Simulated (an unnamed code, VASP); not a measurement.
# Two plane-wave programs on Ta

The input INCAR:

```
PREC = Accurate
ENCUT = 520
EDIFF = 1E-7
ISMEAR = 0
SIGMA = 0.15
LREAL = F
LASPH = T
NELM = 100
ALGO = Fast
ISIF = 2
LWAVE = F
LCHARG = T
GGA = CA
LELF = T
LVHAR = T
NBANDS = 18
```

The input KPOINTS:

```
Automatic mesh
0
Gamma
  18 18 10
```

POSCAR

```
Ta
1.0
   -1.6512800000      1.6512800000      1.6512800000
    1.6512800000     -1.6512800000      1.6512800000
    3.3025600000      3.3025600000      0.0000000000
Ta
2
Direct
   -0.0128465211      0.0128465211      0.0000000000
    0.5128465211      0.4871534789      0.5000000000
```

Input for the unnamed code:

```yaml
crystal:
  lattice:
    - [-1.65128, 1.65128, 1.65128]
    - [1.65128, -1.65128, 1.65128]
    - [3.30256, 3.30256, 0.0]
  atoms:
    - { symbol: Ta, position: [-0.0128465211, 0.0128465211, 0.0] }
    - { symbol: Ta, position: [0.5128465211, 0.4871534789, 0.5] }
basis:
  ecutwfc: 420
kpoints:
  mp_grid: { grid: [18, 18, 10] }
hamiltonian:
  xc: lda
scf:
  occupations: { method: gaussian, width: 0.15 }
output:
  forces: true
  stress: true
  eigenvalues: true
```

Change from the starting cell: mode 4 (89.6 1/cm) frozen in, largest displacement -0.060 Å.

Alike in both runs: task single point; functional LDA; k mesh 18 × 18 × 10; occupations gaussian, width 0.15 eV; no spin polarisation.

|  | VASP | unnamed code |
| --- | --- | --- |
| version | VASP 6.6.1 | unnamed code |
| potentials or method | VASP PAW LDA potentials, release 64 (Ta_pv) | scalar-relativistic, plane waves, PAW |
| plane-wave cutoff (eV) | 520 | 420 |
| valence electrons in the cell | 22 | 26 |

```tsv
	VASP	unnamed code	unnamed code less VASP
gap on the k mesh at the Fermi level (eV)	none	none	-
pressure (GPa)	-8.2	-8.9	-0.71
traceless stress, the component that is largest in VASP (GPa)	0.13	0.13	-0.008
rms of the force components (eV/Å)	0.188	0.186	-0.0018
```

LDA's correlation is that of Perdew and Zunger in VASP and of Perdew and Wang (1992) in the unnamed code. Atom by atom the forces differ by 0.002 eV/Å (rms over components). A gap of «none» marks a metal or a gap that the smearing closes. VASP's potentials hold 22 valence electrons a cell and the unnamed code's 26, so a difference there can come from the potentials and not from the codes.

Neither program's run includes spin-orbit coupling.

Run times:

|  | unnamed code | VASP |
| --- | --- | --- |
| wall time | 8.9 s | not given |
| run on | 2 threads | 1 core |
| processor | Arm Neoverse V1 | Intel Xeon Platinum 8259CL (Skylake/Cascade Lake) |
| launch command | `dft run input.yaml --threads 2 --pin off --max-ram 5120MiB --backend cpu --events-out ev --progress --plain --runs-dir out` | `mpirun -np 1 vasp_std > vasp.out` |

Each time is that of a single run on a shared host, so it is rough. A run may also have computed things that aren't shown. The unnamed code was a development build.
